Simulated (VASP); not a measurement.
# Ge (P6_3/mmc) in VASP: single point with r2SCAN

Aim: the single point of Ge with r2SCAN.

Program: VASP 6.6.1. These are calculated values, not measurements. Logs are shortened: lines on timing, memory, paths and dates and some standing lists are left out, and cuts for length are marked.

## 1. The cell of the first run

Symmetry: P6_3/mmc, No. 194, hexagonal system. The conventional cell has a = 4.036 Å, b = 4.036 Å, c = 8.037 Å, α = 90.00°, β = 90.00°, γ = 120.00°. Within 3.1 Å of Ge (site symmetry -6m2) lie 3 Ge at 2.33 Å. Within 3.1 Å of Ge (site symmetry -6m2) lie 3 Ge at 2.33 Å.

This isn't the form of Ge at room conditions, which is diamond.

## 2. Single point, r2SCAN

POSCAR

```
Ge
1.0
    4.0361087192      0.0000000000      0.0000000000
   -2.0180543596      3.4953726833      0.0000000000
    0.0000000000      0.0000000000      8.0367653820
Ge
4
Direct
    0.0000000000      0.0000000000      0.2500000000
    0.0000000000      0.0000000000      0.7500000000
    0.3333333333      0.6666666667      0.2500000000
    0.6666666667      0.3333333333      0.7500000000
```

INCAR.step1

```
PREC = Accurate
ENCUT = 520
ISMEAR = 0
SIGMA = 0.1
LREAL = False
LASPH = True
NELM = 60
NBANDS = 36
GGA = PE
ALGO = Normal
EDIFF = 1E-4
LWAVE = True
LCHARG = False
```

INCAR.step2

```
PREC = Accurate
ENCUT = 520
EDIFF = 1E-6
ISMEAR = 0
SIGMA = 0.1
LREAL = False
LASPH = True
NELM = 60
ALGO = Normal
ISIF = 2
LWAVE = False
LCHARG = False
METAGGA = R2SCAN
LMIXTAU = True
NBANDS = 36
ISTART = 1
```

KPOINTS

```
Automatic mesh
0
Gamma
  12 12 6
```

Potentials or basis: VASP PAW PBE potentials, release 64 (Ge_d).

Launch:

```bash
$ cat potpaw_PBE.64/Ge_d/POTCAR > POTCAR
$ cp INCAR.step1 INCAR
$ mpirun -np 1 vasp_std > vasp.out
$ cp INCAR.step2 INCAR
$ mpirun -np 1 vasp_std > vasp.out
```

OUTCAR:

```text
PREC = Accurate
   ENCUT = 520
   EDIFF = 1E-6
   ISMEAR = 0
   LREAL = False
   LASPH = True
   NELM = 60
   ISIF = 2
   METAGGA = R2SCAN
   ISTART = 1

 ion  position               nearest neighbor table
   1  0.000  0.000  0.250-   3 2.33   3 2.33   3 2.33
   2  0.000  0.000  0.750-   4 2.33   4 2.33   4 2.33
   3  0.333  0.667  0.250-   1 2.33   1 2.33   1 2.33
   4  0.667  0.333  0.750-   2 2.33   2 2.33   2 2.33

  LATTYP: Found a hexagonal cell.
 ALAT       =     4.0361087192
 C/A-ratio  =     1.9912162781

  Lattice vectors:

 A1 = (   4.0361087192,   0.0000000000,   0.0000000000)
 A2 = (  -2.0180543596,   3.4953726833,   0.0000000000)
 A3 = (   0.0000000000,   0.0000000000,   8.0367653820)

Analysis of symmetry for initial positions (statically):
=====================================================================
 Subroutine PRICEL returns:
 Original cell was already a primitive cell.

 Routine SETGRP: Setting up the symmetry group for a
 hexagonal supercell.

 Subroutine GETGRP returns: Found 24 space group operations
 (whereof 12 operations were pure point group operations)
 out of a pool of 24 trial point group operations.

The static configuration has the point symmetry D_3d.
 The point group associated with its full space group is D_6h.

Analysis of symmetry for dynamics (positions and initial velocities):
=====================================================================
 Subroutine PRICEL returns:
 Original cell was already a primitive cell.

 Routine SETGRP: Setting up the symmetry group for a
 hexagonal supercell.

 Subroutine GETGRP returns: Found 24 space group operations
 (whereof 12 operations were pure point group operations)
 out of a pool of 24 trial point group operations.

The dynamic configuration has the point symmetry D_3d.
 The point group associated with its full space group is D_6h.

 Subroutine INISYM returns: Found 24 space group operations
 (whereof 12 operations are pure point group operations),
 and found     1 'primitive' translations

----------------------------------------------------------------------------------------

                                     Primitive cell

  volume of cell :     113.3803

  direct lattice vectors                    reciprocal lattice vectors
     4.036108719  0.000000000  0.000000000     0.247763395  0.143046263  0.000000000
    -2.018054360  3.495372683  0.000000000     0.000000000  0.286092526  0.000000000
     0.000000000  0.000000000  8.036765382     0.000000000  0.000000000  0.124428169

  length of vectors
     4.036108719  4.036108719  8.036765382     0.286092526  0.286092526  0.124428169

  position of ions in fractional coordinates (direct lattice)
     0.000000000  0.000000000  0.250000000
     0.000000000  0.000000000  0.750000000
     0.333333333  0.666666667  0.250000000
     0.666666667  0.333333333  0.750000000

  ion indices of the primitive-cell ions
   primitive index   ion index
                 1           1
                 2           2
                 3           3
                 4           4

----------------------------------------------------------------------------------------

 KPOINTS: Automatic mesh

Automatic generation of k-mesh.
 Grid dimensions read from file:
 generate k-points for:   12   12    6

 Generating k-lattice:

  Cartesian coordinates                     Fractional coordinates (reciprocal lattice)
     0.020646950  0.011920522  0.000000000     0.083333333  0.000000000  0.000000000
     0.000000000  0.023841044  0.000000000     0.000000000  0.083333333  0.000000000
     0.000000000  0.000000000  0.020738028     0.000000000  0.000000000  0.166666667

  Length of vectors
     0.023841044  0.023841044  0.020738028

  Shift w.r.t. Gamma in fractional coordinates (k-lattice)
     0.000000000  0.000000000  0.000000000

 Subroutine IBZKPT returns following result:
 ===========================================

 Found     76 irreducible k-points:

 Following reciprocal coordinates:
            Coordinates               Weight
  0.000000  0.000000  0.000000      1.000000
  0.083333  0.000000  0.000000      6.000000
  0.166667  0.000000  0.000000      6.000000
  0.250000  0.000000  0.000000      6.000000
  0.333333  0.000000  0.000000      6.000000
  0.416667  0.000000  0.000000      6.000000
[... 16 lines left out ...]
  0.250000  0.000000  0.166667     12.000000
  0.333333  0.000000  0.166667     12.000000
 [... further k-points ...]
   k-points           NKPTS =     76   k-points in BZ     NKDIM =     76   number of bands    NBANDS=     36
   number of dos      NEDOS =    301   number of ions     NIONS =      4
   total plane-waves  NPLWV =  54000
   dimension x,y,z NGX =    30 NGY =   30 NGZ =   60
   dimension x,y,z NGXF=    60 NGYF=   60 NGZF=  120
   ions per type =               4
   NGX,Y,Z   is equivalent  to a cutoff of  12.36, 12.36, 12.41 a.u.
   NGXF,Y,Z  is equivalent  to a cutoff of  24.71, 24.71, 24.82 a.u.
 SYSTEM =  unknown system
   PREC   = accura    normal or accurate (medium, high low for compatibility)
   ISTART =      1    job   : 0-new  1-cont  2-samecut
   ICHARG =      0    charge: 1-file 2-atom 10-const
   ISPIN  =      1    spin polarized calculation?
   LNONCOLLINEAR =      F non collinear calculations
   LSORBIT =      F    spin-orbit coupling
   LASPH  =      T    aspherical Exc in radial PAW
   ENCUT  =  520.0 eV  38.22 Ry    6.18 a.u.   7.50  7.50 14.94*2*pi/ulx,y,z
   NELM   =     60;   NELMIN=  2; NELMDL=  0     # of ELM steps
   EDIFF  = 0.1E-05   stopping-criterion for ELM
   LREAL  =      F    real-space projection
   EDIFFG = 0.1E-04   stopping-criterion for IOM
   NSW    =      0    number of steps for IOM
   IBRION =     -1    ionic relax: 0-MD 1-quasi-New 2-CG
   NFREE  =      0    steps in history (QN), initial steepest desc. (CG)
   ISIF   =      2    stress and relaxation
   ISYM   =      2    0-nonsym 1-usesym 2-fastsym
   POTIM  = 0.5000    time-step for ionic-motion
   TEBEG  =    0.0;   TEEND  =   0.0 temperature during run
   PSTRESS=    0.0 pullay stress
   NELECT =      56.0000    total number of electrons
   NUPDOWN=      -1.0000    fix difference up-down
   EMIN   =  10.00;   EMAX   =-10.00  energy-range for DOS
   EFERMI =   0.00;   METHOD = LEGACY
   ISMEAR =     0;   SIGMA  =   0.10  broadening in eV -4-tet -1-fermi 0-gaus
   EFERMI_NEDOS =   21; number of points for ismear=-14 and -15
   IALGO  =     38    algorithm
   IMIX   =      4    mixing-type and parameters
     AMIX     =   0.40;   BMIX     =  1.00
     AMIX_MAG =   1.60;   BMIX_MAG =  1.00
  volume/ion in A,a.u.               =      28.35       191.28
  Fermi-wavevector in a.u.,A,eV,Ry     =   1.294072  2.445441 22.784605  1.674621
  Thomas-Fermi vector in A             =   2.425677
   LORBIT       =      0    0 simple, 1 ext, 2 COOP (PROOUT), +10 PAW based schemes
   METAGGA = R2SCAN    functional components
   LHFCALC =     F    Hartree Fock is set to
   AEXX    =    0.0000 exact exchange contribution
   IVDW    =     0    specifies the selected vdW correction
   LEPSILON=     F    determine dielectric tensor
   LRPA    =     F    only Hartree local field effects (RPA)
 non-spin polarized calculation
 Gauss-broadening in eV      SIGMA  =   0.10
  energy-cutoff  :      520.00
  volume of cell :      113.38
 maximum number of plane-waves:      3083
 NGX is ok and might be reduce to    30
   NGX = 15   NGY = 15   NGZ = 29

 number of electron      55.9999966 magnetization

 Free energy of the ion-electron system (eV)
  ---------------------------------------------------
  ext. energy  EPLUGINS =         0.00000000
  ---------------------------------------------------
  free energy    TOTEN  =       -52.97719815 eV

  energy without entropy =      -52.97518467  energy(sigma->0) =      -52.97619141

 E-fermi :   2.9089     XC(G=0):  -9.5560

 val. band max:        2.9050125291   @ k =   0.2500   0.2500   0.0000
 cond. band min:       2.9321672300   @ k =   0.3333   0.3333   0.1667
 fundamental gap:      0.0271547009
 Fermi energy:         2.9088737533

 k-point     1 :       0.0000    0.0000    0.0000
  band No.  band energies     occupation
      1     -22.9490      2.00000
      2     -22.9463      2.00000
      3     -22.9110      2.00000
      4     -22.9110      2.00000
      5     -22.9109      2.00000
      6     -22.9109      2.00000
[... 28 lines left out ...]
     35       6.7500      0.00000
     36       8.5002      0.00000

 k-point     2 :       0.0833    0.0000    0.0000
  band No.  band energies     occupation
      1     -22.9510      2.00000
      2     -22.9486      2.00000
      3     -22.9242      2.00000
      4     -22.9242      2.00000
      5     -22.9205      2.00000
      6     -22.9204      2.00000
[... 28 lines left out ...]
     35       6.9236      0.00000
     36       8.0520      0.00000

 k-point     3 :       0.1667    0.0000    0.0000
  band No.  band energies     occupation
      1     -22.9667      2.00000
      2     -22.9655      2.00000
      3     -22.9538      2.00000
      4     -22.9538      2.00000
      5     -22.9308      2.00000
      6     -22.9296      2.00000
[... 28 lines left out ...]
     35       7.5427      0.00000
     36       7.8094      0.00000

 k-point     4 :       0.2500    0.0000    0.0000
  band No.  band energies     occupation
      1     -22.9954      2.00000
      2     -22.9948      2.00000
      3     -22.9855      2.00000
      4     -22.9854      2.00000
      5     -22.9298      2.00000
      6     -22.9280      2.00000
[... 28 lines left out ...]
     35       8.4113      0.00000
     36       8.7958      0.00000

 k-point     5 :       0.3333    0.0000    0.0000
  band No.  band energies     occupation
      1     -23.0216      2.00000
      2     -23.0212      2.00000
      3     -23.0116      2.00000
      4     -23.0116      2.00000
      5     -22.9259      2.00000
      6     -22.9241      2.00000
[... 655 lines left out ...]
 k-point    22 :       0.1667    0.0000    0.1667
  band No.  band energies     occupation
      1     -22.9666      2.00000
      2     -22.9655      2.00000
      3     -22.9538      2.00000
      4     -22.9538      2.00000
      5     -22.9307      2.00000
      6     -22.9297      2.00000
[... 28 lines left out ...]
     35       7.5739      0.00000
     36       7.7869      0.00000

 k-point    23 :       0.2500    0.0000    0.1667
  band No.  band energies     occupation
      1     -22.9953      2.00000
      2     -22.9948      2.00000
      3     -22.9855      2.00000
      4     -22.9854      2.00000
      5     -22.9297      2.00000
      6     -22.9282      2.00000
[... 28 lines left out ...]
     35       8.4551      0.00000
     36       8.8090      0.00000

 k-point    24 :       0.3333    0.0000    0.1667
  band No.  band energies     occupation
      1     -23.0215      2.00000
      2     -23.0212      2.00000
      3     -23.0116      2.00000
      4     -23.0115      2.00000
      5     -22.9258      2.00000
      6     -22.9243      2.00000
[... 28 lines left out ...]
     35      10.1248      0.00000
     36      10.2935      0.00000

 [... further k-points ...]
[... 5 lines left out ...]
  --------------------------------------------------------------------------------------
  -------------------------------------------------------------------------------------
  Total        0.1480695      0.1480695      0.0370142      0.0000000     -0.0000000      0.0000000
  in kB        2.0923706      2.0923706      0.5230481      0.0000000     -0.0000000      0.0000000
  external PRESSURE =       1.5692631 kB  Pullay stress =       0.0000000 kB

 VOLUME and BASIS-vectors are now :
 -----------------------------------------------------------------------------
  energy-cutoff  :      520.00
  volume of cell :      113.38
      direct lattice vectors                 reciprocal lattice vectors
     4.036108719  0.000000000  0.000000000     0.247763395  0.143046263  0.000000000
    -2.018054360  3.495372683  0.000000000     0.000000000  0.286092526  0.000000000
     0.000000000  0.000000000  8.036765382     0.000000000  0.000000000  0.124428169

 POSITION                                       TOTAL-FORCE (eV/Angst)
 -----------------------------------------------------------------------------------
      0.00000      0.00000      2.00919        -0.000000     -0.000000      0.000000
      0.00000      0.00000      6.02757         0.000000      0.000000      0.000000
     -0.00000      2.33025      2.00919        -0.000000      0.000000     -0.000000
      2.01805      1.16512      6.02757        -0.000000      0.000000      0.000000
 -----------------------------------------------------------------------------------
    total drift:                               -0.000000      0.000000     -0.000000

  FREE ENERGIE OF THE ION-ELECTRON SYSTEM (eV)
  ---------------------------------------------------
  free  energy   TOTEN  =       -52.9771981541 eV

  energy  without entropy=      -52.9751846709  energy(sigma->0) =      -52.97619141
```

It took 8.4 min on 1 thread of Intel Xeon 6975P-C (Granite Rapids), shared host; peak memory 0.37 GiB.

Results:

- Free energy: -52.9772 eV
- Pressure: 0.2 GPa
- Band gap on the k mesh: zero (bands 28 and 29 overlap by 0.87 eV)

Stress tensor (GPa, compression positive):
```
0.21 0.00 0.00
0.00 0.21 0.00
0.00 0.00 0.05
```

Caveat: the PAW data sets were made with another functional, which shifts forces and pressure a little.

The gap in the log of VASP goes by the Fermi energy; the results here count the filled bands.